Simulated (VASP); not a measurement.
# CoC4N6 (Pnnm) in VASP: settings compared

Aim: see how the results for CoC4N6 move with the level of theory and the settings. Levels: PBE, PBE+U. Tasks: electric field gradients.

Everything below comes from runs of VASP 6.6.1. Logs are shortened: lines on timing, memory, paths and dates and some standing lists are left out, and cuts for length are marked.

## 1. The cell of the first run

Symmetry: Pnnm, No. 58, orthorhombic system. Conventional cell: a = 5.975 Å, b = 7.043 Å, c = 7.404 Å, α = 90.00°, β = 90.00°, γ = 90.00°. Within 2.8 Å of Co (site symmetry 2/m) lie 6 N at 2.09 to 2.15 Å. C (site symmetry 1) has 2 N at 1.16 to 1.32 Å within 1.6 Å. N (site symmetry 1) has 1 C at 1.16 Å within 1.6 Å. N (site symmetry m) has 2 C at 1.32 Å within 1.8 Å.

## 2. Electric field gradients, PBE, collinear spin, ferromagnetic start

INCAR

```
PREC = Accurate
ENCUT = 520
EDIFF = 1E-8
ISMEAR = -1
SIGMA = 0.02
LREAL = Auto
LASPH = True
NELM = 150
ALGO = Normal
ISIF = 2
LWAVE = False
LCHARG = False
ISPIN = 2
MAGMOM = 3 3 0 0 0 0 0 0 0 0 0 0 0 0 0 0 0 0 0 0 0 0
LORBIT = 11
LMAXMIX = 4
GGA = PE
LEFG = True
NBANDS = 76
KPAR = 4
```

KPOINTS

```
regular mesh
0
Gamma
  5 4 4
```

POSCAR

```
CoC4N6
1.0
    5.9748000000      0.0000000000      0.0000000000
    0.0000000000      7.0433000000      0.0000000000
    0.0000000000      0.0000000000      7.4039000000
Co C N
2 8 12
Direct
    0.0000000000      0.0000000000      0.0000000000
    0.5000000000      0.5000000000      0.5000000000
    0.2644000000      0.8481000000      0.6526000000
    0.7356000000      0.1519000000      0.6526000000
    0.2356000000      0.3481000000      0.8474000000
    0.7644000000      0.6519000000      0.8474000000
    0.7356000000      0.1519000000      0.3474000000
    0.2644000000      0.8481000000      0.3474000000
    0.7644000000      0.6519000000      0.1526000000
    0.2356000000      0.3481000000      0.1526000000
    0.2089000000      0.9047000000      0.7921000000
    0.7911000000      0.0953000000      0.7921000000
    0.2911000000      0.4047000000      0.7079000000
    0.7089000000      0.5953000000      0.7079000000
    0.7911000000      0.0953000000      0.2079000000
    0.2089000000      0.9047000000      0.2079000000
    0.7089000000      0.5953000000      0.2921000000
    0.2911000000      0.4047000000      0.2921000000
    0.1620000000      0.2725000000      0.0000000000
    0.8380000000      0.7275000000      0.0000000000
    0.3380000000      0.7725000000      0.5000000000
    0.6620000000      0.2275000000      0.5000000000
```

Potentials or basis: VASP PAW PBE potentials, release 64 (Co, C, N).

Started as:

```bash
> cat potpaw_PBE.64/Co/POTCAR potpaw_PBE.64/C/POTCAR potpaw_PBE.64/N/POTCAR > POTCAR
> mpirun -np 4 vasp_std > vasp.out
```

OUTCAR:

```text
PREC = Accurate
   ENCUT = 520
   EDIFF = 1E-8
   ISMEAR = -1
   LREAL = Auto
   LASPH = True
   NELM = 150
   ISIF = 2
   ISPIN = 2
   LORBIT = 11
   GGA = PE

 ion  position               nearest neighbor table
   1  0.000  0.000  0.000-  11 2.09  12 2.09  15 2.09  16 2.09  19 2.15  20 2.15
   2  0.500  0.500  0.500-  13 2.09  14 2.09  17 2.09  18 2.09  21 2.15  22 2.15
   3  0.264  0.848  0.653-  11 1.16  21 1.32
   4  0.736  0.152  0.653-  12 1.16  22 1.32
   5  0.236  0.348  0.847-  13 1.16  19 1.32
   6  0.764  0.652  0.847-  14 1.16  20 1.32
   7  0.736  0.152  0.347-  15 1.16  22 1.32
   8  0.264  0.848  0.347-  16 1.16  21 1.32
[... 8 lines left out ...]
  17  0.709  0.595  0.292-   9 1.16   2 2.09
  18  0.291  0.405  0.292-  10 1.16   2 2.09
  19  0.162  0.273  0.000-   5 1.32  10 1.32   1 2.15
  20  0.838  0.727  0.000-   6 1.32   9 1.32   1 2.15
  21  0.338  0.773  0.500-   3 1.32   8 1.32   2 2.15
  22  0.662  0.227  0.500-   4 1.32   7 1.32   2 2.15

  LATTYP: Found a simple orthorhombic cell.
 ALAT       =     5.9748000000
 B/A-ratio  =     1.1788344380
 C/A-ratio  =     1.2391879226

  Lattice vectors:

 A1 = (   5.9748000000,   0.0000000000,   0.0000000000)
 A2 = (   0.0000000000,   7.0433000000,   0.0000000000)
 A3 = (   0.0000000000,   0.0000000000,   7.4039000000)

Analysis of symmetry for initial positions (statically):
=====================================================================
 Subroutine PRICEL returns:
 Original cell was already a primitive cell.

 Routine SETGRP: Setting up the symmetry group for a
 simple orthorhombic supercell.

 Subroutine GETGRP returns: Found  8 space group operations
 (whereof  4 operations were pure point group operations)
 out of a pool of  8 trial point group operations.

The static configuration has the point symmetry C_2h.
 The point group associated with its full space group is D_2h.

Analysis of symmetry for dynamics (positions and initial velocities):
=====================================================================
 Subroutine PRICEL returns:
 Original cell was already a primitive cell.

 Routine SETGRP: Setting up the symmetry group for a
 simple orthorhombic supercell.

 Subroutine GETGRP returns: Found  8 space group operations
 (whereof  4 operations were pure point group operations)
 out of a pool of  8 trial point group operations.

The dynamic configuration has the point symmetry C_2h.
 The point group associated with its full space group is D_2h.

Analysis of structural, dynamic, and magnetic symmetry:
=====================================================================
 Subroutine PRICEL returns:
 Original cell was already a primitive cell.

 Routine SETGRP: Setting up the symmetry group for a
 simple orthorhombic supercell.

 Subroutine GETGRP returns: Found  8 space group operations
 (whereof  4 operations were pure point group operations)
 out of a pool of  8 trial point group operations.

The overall configuration has the point symmetry C_2h.
 The point group associated with its full space group is D_2h.

 Subroutine INISYM returns: Found  8 space group operations
 (whereof  4 operations are pure point group operations),
 and found     1 'primitive' translations

----------------------------------------------------------------------------------------

                                     Primitive cell

  volume of cell :     311.5732

  direct lattice vectors                    reciprocal lattice vectors
     5.974800000  0.000000000  0.000000000     0.167369619  0.000000000  0.000000000
     0.000000000  7.043300000  0.000000000     0.000000000  0.141978902  0.000000000
     0.000000000  0.000000000  7.403900000     0.000000000  0.000000000  0.135063953

  length of vectors
     5.974800000  7.043300000  7.403900000     0.167369619  0.141978902  0.135063953

  position of ions in fractional coordinates (direct lattice)
     0.000000000  0.000000000  0.000000000
     0.500000000  0.500000000  0.500000000
[... 160 lines left out ...]
  ---------------------------------------------------
  free energy    TOTEN  =      -179.03996946 eV

  energy without entropy =     -179.03995654  energy(sigma->0) =     -179.03996300

 E-fermi :   0.8069     XC(G=0):  -8.2989

 val. band max:        0.6327901769   @ k =   0.2000   0.2500   0.5000
 cond. band min:       0.9460960777   @ k =   0.0000   0.0000   0.2500
 fundamental gap:      0.3133059008
 Fermi energy:         0.8068696100

 spin component 1

 k-point     1 :       0.0000    0.0000    0.0000
  band No.  band energies     occupation
      1     -19.3555      1.00000
      2     -19.1965      1.00000
      3     -19.1833      1.00000
      4     -19.1717      1.00000
      5     -17.6603      1.00000
      6     -17.4593      1.00000
[... 1669 lines left out ...]
     66       5.4180      0.00000
     67       5.5461      0.00000

 [... further k-points ...]

 spin component 2

 k-point     1 :       0.0000    0.0000    0.0000
  band No.  band energies     occupation
      1     -19.2964      1.00000
      2     -19.1383      1.00000
      3     -19.1238      1.00000
      4     -19.1133      1.00000
      5     -17.5979      1.00000
      6     -17.3956      1.00000
[... 1669 lines left out ...]
     66       5.5694      0.00000
     67       5.6498      0.00000

 [... further k-points ...]

 [bands above 67 left out]

------------------------ aborting loop because EDIFF is reached ----------------------------------------

  FORCE on cell =-STRESS in cart. coord.  units (eV):
  Direction    XX          YY          ZZ          XY          YZ          ZX
  --------------------------------------------------------------------------------------
  -------------------------------------------------------------------------------------
  Total        1.1944004      2.3759954     10.8083252      0.0000000      0.0000000      0.0000000
  in kB        6.1418669     12.2178859     55.5787636      0.0000000      0.0000000      0.0000000
  external PRESSURE =      24.6461721 kB  Pullay stress =       0.0000000 kB

 VOLUME and BASIS-vectors are now :
 -----------------------------------------------------------------------------
  energy-cutoff  :      520.00
  volume of cell :      311.57
      direct lattice vectors                 reciprocal lattice vectors
     5.974800000  0.000000000  0.000000000     0.167369619  0.000000000  0.000000000
     0.000000000  7.043300000  0.000000000     0.000000000  0.141978902  0.000000000
     0.000000000  0.000000000  7.403900000     0.000000000  0.000000000  0.135063953

 POSITION                                       TOTAL-FORCE (eV/Angst)
 -----------------------------------------------------------------------------------
      0.00000      0.00000      0.00000         0.000000     -0.000000     -0.000000
      2.98740      3.52165      3.70195         0.000000     -0.000000     -0.000000
      1.57974      5.97342      4.83179         0.746911     -0.900683     -1.986974
      4.39506      1.06988      4.83179        -0.746911      0.900683     -1.986974
      1.40766      2.45177      6.27406        -0.746911     -0.900683      1.986974
      4.56714      4.59153      6.27406         0.746911      0.900683      1.986974
[... 14 lines left out ...]
      2.01948      5.44095      3.70195        -0.402808      0.424465     -0.000000
      3.95532      1.60235      3.70195         0.402808     -0.424465     -0.000000
 -----------------------------------------------------------------------------------
    total drift:                               -0.000000      0.000000      0.000000

  FREE ENERGIE OF THE ION-ELECTRON SYSTEM (eV)
  ---------------------------------------------------
  free  energy   TOTEN  =      -179.0399694568 eV

  energy  without entropy=     -179.0399565355  energy(sigma->0) =     -179.03996300

 Electric field gradients (V/A^2)
---------------------------------------------------------------------
 ion       V_xx      V_yy      V_zz      V_xy      V_xz      V_yz
---------------------------------------------------------------------
   1      98.907    32.490  -131.397    44.898    -0.000    -0.000
   2      98.907    32.490  -131.397   -44.898     0.000     0.000
   3      14.222    13.131   -27.353     5.326    15.018   -15.937
   4      14.222    13.131   -27.353     5.326   -15.018    15.937
   5      14.222    13.131   -27.353    -5.326    15.018    15.937
   6      14.222    13.131   -27.353    -5.326   -15.018   -15.937
[... 14 lines left out ...]
  21     -45.922   -26.727    72.650   -28.501     0.000    -0.000
  22     -45.922   -26.727    72.650   -28.501    -0.000     0.000
---------------------------------------------------------------------

 Electric field gradients after diagonalization (V/A^2)
 (convention: |V_zz| > |V_xx| > |V_yy|)
----------------------------------------------------------------------
 ion       V_xx      V_yy      V_zz     asymmetry (V_yy - V_xx)/ V_zz
----------------------------------------------------------------------
   1     121.543     9.854  -131.397       0.850
   2     121.543     9.854  -131.397       0.850
   3      19.132    18.626   -37.758       0.013
   4      19.132    18.626   -37.758       0.013
   5      19.132    18.626   -37.758       0.013
   6      19.132    18.626   -37.758       0.013
[... 14 lines left out ...]
  21     -66.398    -6.251    72.650       0.828
  22     -66.398    -6.251    72.650       0.828
----------------------------------------------------------------------

           NMR quadrupolar parameters

 Cq : quadrupolar parameter    Cq=e*Q*V_zz/h
 eta: asymmetry parameters     (V_yy - V_xx)/ V_zz
 Q  : nuclear electric quadrupole moment in mb (millibarn)
----------------------------------------------------------------------
 ion       Cq(MHz)       eta       Q (mb)
----------------------------------------------------------------------
   1      -0.318       0.850       1.000
   2      -0.318       0.850       1.000
   3      -0.091       0.013       1.000
   4      -0.091       0.013       1.000
   5      -0.091       0.013       1.000
   6      -0.091       0.013       1.000
[... 14 lines left out ...]
  21       0.176       0.828       1.000
  22       0.176       0.828       1.000
----------------------------------------------------------------------

 total charge

# of ion       s       p       d       tot
------------------------------------------
    1        0.301   0.407   7.071   7.779
    2        0.301   0.407   7.071   7.779
    3        0.925   1.818   0.000   2.743
    4        0.925   1.818   0.000   2.743
    5        0.925   1.818   0.000   2.743
    6        0.925   1.818   0.000   2.743
[... 14 lines left out ...]
   21        1.221   2.720   0.000   3.941
   22        1.221   2.720   0.000   3.941
--------------------------------------------------
tot         23.274  46.976  14.142  84.392

 magnetization (x)

# of ion       s       p       d       tot
------------------------------------------
    1        0.008   0.008   2.534   2.550
    2        0.008   0.008   2.534   2.550
    3        0.003  -0.002   0.000   0.001
    4        0.003  -0.002   0.000   0.001
    5        0.003  -0.002   0.000   0.001
    6        0.003  -0.002   0.000   0.001
[... 14 lines left out ...]
   21        0.013   0.041   0.000   0.054
   22        0.013   0.041   0.000   0.054
--------------------------------------------------
tot          0.210   0.516   5.069   5.795
```

Wall time 8.2 min (4 MPI ranks of AMD EPYC 9R45 (Zen 5), shared host); peak memory 0.99 GiB.

Results:

- Free energy: -179.0400 eV
- Pressure: 2.5 GPa
- Largest force: 2.306 eV/Å
- Band gap on the k mesh: 0.31 eV (least direct gap 0.41 eV)
- Net moment: 6.00 μB per cell
- Site moments: Co +2.55; C +0.00; N +0.06, +0.05 (each value once) μB
- Largest electric field gradient by atom: Co -131.4; C -37.8; N -43.5, +72.7 (each value once) V/Å²
- Valence electrons inside the program's atomic spheres: Co 7.78; C 2.74; N 3.89, 3.94 (each value once)

Forces in eV/Å, atoms in the order of the input:
```
Co   0.000  0.000  0.000
Co   0.000  0.000  0.000
C    0.747 -0.901 -1.987
C   -0.747  0.901 -1.987
C   -0.747 -0.901  1.987
C    0.747  0.901  1.987
C   -0.747  0.901  1.987
C    0.747 -0.901  1.987
C    0.747  0.901 -1.987
C   -0.747 -0.901 -1.987
N   -0.715  0.734  1.863
N    0.715 -0.734  1.863
N    0.715  0.734 -1.863
N   -0.715 -0.734 -1.863
N    0.715 -0.734 -1.863
N   -0.715  0.734 -1.863
N   -0.715 -0.734  1.863
N    0.715  0.734  1.863
N    0.403  0.424  0.000
N   -0.403 -0.424  0.000
N   -0.403  0.424  0.000
N    0.403 -0.424  0.000
```

Electric field gradients, principal values (V/Å²):
| atom | least | middle | greatest (by size) |
| --- | --- | --- | --- |
| 1 Co | 9.854 | 121.543 | -131.397 |
| 2 Co | 9.854 | 121.543 | -131.397 |
| 3 C | 18.626 | 19.132 | -37.758 |
| 4 C | 18.626 | 19.132 | -37.758 |
| 5 C | 18.626 | 19.132 | -37.758 |
| 6 C | 18.626 | 19.132 | -37.758 |
| 7 C | 18.626 | 19.132 | -37.758 |
| 8 C | 18.626 | 19.132 | -37.758 |
| 9 C | 18.626 | 19.132 | -37.758 |
| 10 C | 18.626 | 19.132 | -37.758 |
| 11 N | 6.556 | 36.968 | -43.524 |
| 12 N | 6.556 | 36.968 | -43.524 |
| 13 N | 6.556 | 36.968 | -43.524 |
| 14 N | 6.556 | 36.968 | -43.524 |
| 15 N | 6.556 | 36.968 | -43.524 |
| 16 N | 6.556 | 36.968 | -43.524 |
| 17 N | 6.556 | 36.968 | -43.524 |
| 18 N | 6.556 | 36.968 | -43.524 |
| 19 N | -6.251 | -66.398 | 72.650 |
| 20 N | -6.251 | -66.398 | 72.650 |
| 21 N | -6.251 | -66.398 | 72.650 |
| 22 N | -6.251 | -66.398 | 72.650 |

Caveat: without QUAD_EFG the Cq values of the log hold for a quadrupole moment of 1 mb, not for the nuclei; forces of over 1 eV/Å act on the atoms, so gaps and moduli don't describe the material at rest. A k mesh can miss the band edges.

(Part 1 of 2 ends here.)
